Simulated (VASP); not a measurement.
The system is GaAs2.

```
Ga As
1.0
     2.30932    1.33329    4.40144
    -2.30932    1.33329    4.40144
     0.00000   -2.66657    4.40144
Ga As
1 2
Direct
  0.50000 0.50000 0.50000
  0.27464 0.27464 0.27464
  0.72536 0.72536 0.72536
```

The cell was generated, and may not be a known phase.

| Item | Value |
| --- | --- |
| Program | VASP 6.6.1 |
| Task | relaxation of cell and atoms |
| Functional | PBE |
| Potentials or basis | VASP PAW PBE potentials, release 64 (Ga_d, As) |
| Cutoff | 500 eV |
| k mesh | 5 × 5 × 5 |
| Occupations | gaussian, width 0.2 eV |
| Spin | no spin polarisation |

At the start: pressure -8.1 GPa; volume 27.10 Å³/atom.

**Question.** Where does the relaxation end?

**Answer.** Over 30 steps the energy falls by 315.0 meV/atom and the volume is 20.95 Å³/atom (-22.7 %); space group R-3m (No. 166, to 0.1 Å) before and after.

The path:
| step | energy change (eV) | largest force (eV/Å) | pressure (GPa) | volume (Å³) |
| --- | --- | --- | --- | --- |
| 1 | 0.0000 | 0.2717 | -8.09 | 81.31 |
| 2 | -0.4860 | 0.3529 | -0.56 | 66.24 |
| 3 | -0.4868 | 0.3812 | -0.13 | 65.76 |
| 4 | -0.5116 | 0.3333 | -0.04 | 65.20 |
| 5 | -0.5676 | 0.1857 | 0.82 | 63.46 |
| 6 | -0.5971 | 0.6064 | 4.71 | 59.74 |
| 7 | -0.6141 | 0.0153 | 2.03 | 61.79 |
| 8 | -0.6184 | 0.2721 | 3.24 | 60.78 |
| 9 | -0.6314 | 0.3638 | 2.92 | 61.03 |
| 10 | -0.6554 | 0.6227 | 1.84 | 61.74 |
| 11 | -0.6202 | 0.8743 | 0.81 | 63.00 |
| 12 | -0.6533 | 0.7465 | 1.43 | 62.09 |
| 13 | -0.6726 | 0.6696 | 0.62 | 62.61 |
| 14 | -0.7069 | 0.4752 | -1.52 | 64.17 |
| 15 | -0.6869 | 0.3166 | -4.81 | 67.32 |
| 16 | -0.7128 | 0.3812 | -2.76 | 65.19 |
| 17 | -0.7342 | 0.3608 | -2.51 | 64.68 |
| 18 | -0.7910 | 0.3729 | -1.48 | 63.15 |
| 19 | -0.8752 | 0.3203 | 1.55 | 60.07 |
| 20 | -0.4650 | 1.4473 | 15.39 | 53.87 |
| 21 | -0.8838 | 0.2910 | 2.25 | 59.61 |
| 22 | -0.8856 | 0.2210 | 3.57 | 58.76 |
| 23 | -0.9000 | 0.1103 | 3.50 | 58.94 |
| 24 | -0.9038 | 0.0022 | 3.52 | 59.07 |
| 25 | -0.9221 | 0.0662 | 2.24 | 60.07 |
| 26 | -0.9372 | 0.2015 | 0.12 | 62.04 |
| 27 | -0.9373 | 0.2170 | -0.10 | 62.27 |
| 28 | -0.9404 | 0.1844 | -0.05 | 62.39 |
| 29 | -0.9441 | 0.0806 | 0.11 | 62.74 |
| 30 | -0.9449 | 0.0670 | 0.03 | 62.86 |

Final structure:
```yaml
crystal:
  lattice:
    - [1.86652, 1.07763, 5.20824]
    - [-1.86652, 1.07763, 5.20824]
    - [0.00000, -2.15527, 5.20824]
  atoms:
    - { symbol: Ga, position: [0.50000, 0.50000, 0.50000] }
    - { symbol: As, position: [0.28103, 0.28103, 0.28103] }
    - { symbol: As, position: [0.71897, 0.71897, 0.71897] }
```

Caveat: the volume moved by over 15 % at a fixed basis, so the end points are rough; an odd number of electrons without spin polarisation forces a metal; a magnetic or distorted state may lie lower; the relaxation stopped at a loose force limit of 0.08 eV/Å, so its end isn't a converged minimum.

Cost: the PBE cell relaxation behind this (3 atoms in its input) took 8.1 min of wall time on one MPI rank of Intel Xeon 8481C. The command was `mpirun -np 1 vasp_std > vasp.out`. The host was shared with other jobs.
